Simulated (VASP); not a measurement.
The system is Cs.

```
Cs
1.0
     5.38956    0.00000    0.00000
    -2.69478    4.66750    0.00000
     0.00000    0.00000    8.80295
Cs
2
Direct
  0.33333 0.66667 0.75000
  0.66667 0.33333 0.25000
```

This isn't the form of Cs at room conditions, which is bcc.

```yaml
Program: VASP 6.6.1
Task: relaxation of cell and atoms
Functional: PBE
Potentials_or_basis: VASP PAW PBE potentials, release 64 (Cs_sv)
Cutoff: 600 eV
k_mesh: 10 × 10 × 6
Occupations: gaussian, width 0.05 eV
Spin: no spin polarisation
```

At the start: pressure 0.1 GPa; volume 110.72 Å³/atom.

Where does the relaxation end?

Over 7 steps the energy falls by 2.9 meV/atom and the volume is 117.62 Å³/atom (+6.2 %); space group P6_3/mmc (No. 194, to 0.1 Å) before and after.

The path:
```csv
step,energy change (eV),largest force (eV/Å),pressure (GPa),volume (Å³)
1,0.0000,0.0000,0.13,221.45
2,-0.0022,0.0000,0.10,224.36
3,-0.0055,0.0000,0.01,233.25
4,-0.0056,0.0000,0.00,235.13
5,-0.0056,0.0000,0.00,235.41
6,-0.0056,0.0000,0.00,235.37
7,-0.0057,0.0000,0.00,235.23
```

Final structure:
```
Cs
1.0
     5.52681    0.00000    0.00000
    -2.76341    4.78636    0.00000
     0.00000    0.00000    8.89230
Cs
2
Cartesian
  0.0000 3.1909 6.6692
  2.7634 1.5955 2.2231
```

The PBE cell relaxation behind this (2 atoms in its input) needed 5.3 min of wall time on one MPI rank of Intel Xeon 6975P-C (Granite Rapids). Launch command: `mpirun -np 1 vasp_std > vasp.out`. The host was shared with other jobs, which can slow a run.
